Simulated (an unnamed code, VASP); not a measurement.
# One calculation of Li15Se8, two programs

```
CELL_PARAMETERS angstrom
5.94475 0.00000 5.94475
5.94475 5.94475 0.00000
0.00000 5.94475 5.94475
ATOMIC_POSITIONS crystal
Li 0.12696 0.62304 0.12696
Li 0.62766 0.11826 0.12499
Li 0.62766 0.62909 0.12499
Li 0.12499 0.11826 0.62766
Li 0.12499 0.62909 0.62766
Li 0.61472 0.13528 0.61472
Li 0.61536 0.63464 0.61536
Li 0.37304 0.37696 0.37304
Li 0.25000 0.00000 0.25000
Li 0.87234 0.37091 0.37501
Li 0.87234 0.88174 0.37501
Li 0.37501 0.37091 0.87234
Li 0.37501 0.88174 0.87234
Li 0.88464 0.36536 0.88464
Li 0.88528 0.86472 0.88528
Se 0.97228 0.00000 0.52772
Se 0.99656 0.50000 0.50344
Se 0.49510 0.00531 0.49510
Se 0.49510 0.50450 0.49510
Se 0.00490 0.99469 0.00490
Se 0.00490 0.49550 0.00490
Se 0.52772 0.00000 0.97228
Se 0.50344 0.50000 0.99656
```

Change from the starting cell: atom 9 (Li) set half-way to the vacancy, atoms relaxed in the symmetry of that start.

Alike in both runs: functional PBEsol; k mesh 4 × 4 × 4; occupations gaussian, width 0.05 eV; no spin polarisation.

The unnamed code relaxed the structure, and its values are those at the end. VASP's run is a single point on that final structure, the one shown.

```csv
,VASP,unnamed code
version,VASP 6.6.1,unnamed code
potentials or method,"VASP PAW PBE potentials, release 64 (Li_sv, Se)","scalar-relativistic, plane waves, PAW"
plane-wave cutoff (eV),650,420
valence electrons in the cell,93,173
```

|  | VASP | unnamed code | unnamed code less VASP |
| --- | --- | --- | --- |
| gap on the k mesh at the Fermi level (eV) | none | none | - |
| pressure (GPa) | 0.1 | 0.2 | +0.03 |
| rms of the force components (eV/Å) | 0.008 | 0.008 | -0.0002 |

VASP's potentials were made for PBE, not for PBEsol. A gap of «none» marks a metal or a gap that the smearing closes. With one functional, cell and mesh, what is left measures potentials, basis and numerics. VASP's potentials hold 93 valence electrons a cell and the unnamed code's 173, so a difference there can come from the potentials and not from the codes. The unnamed code's warnings: stress scf threshold loose.

Time and hardware:

|  | unnamed code | VASP |
| --- | --- | --- |
| wall time | 44 s | not given |
| run on | 4 threads | 1 core |
| processor | Intel Xeon 6975P-C (Granite Rapids) | virtual AMD Turin |
| launch command | `dft run input.yaml --threads 4 --pin off --max-ram 9216MiB --backend cpu --events-out ev --progress --plain --runs-dir out` | `mpirun -np 1 vasp_std > vasp.out` |

Each time is that of a single run on a host shared with other jobs, which can slow it. The unnamed code's time covers its whole relaxation, of 4 steps. The unnamed code was a development build.
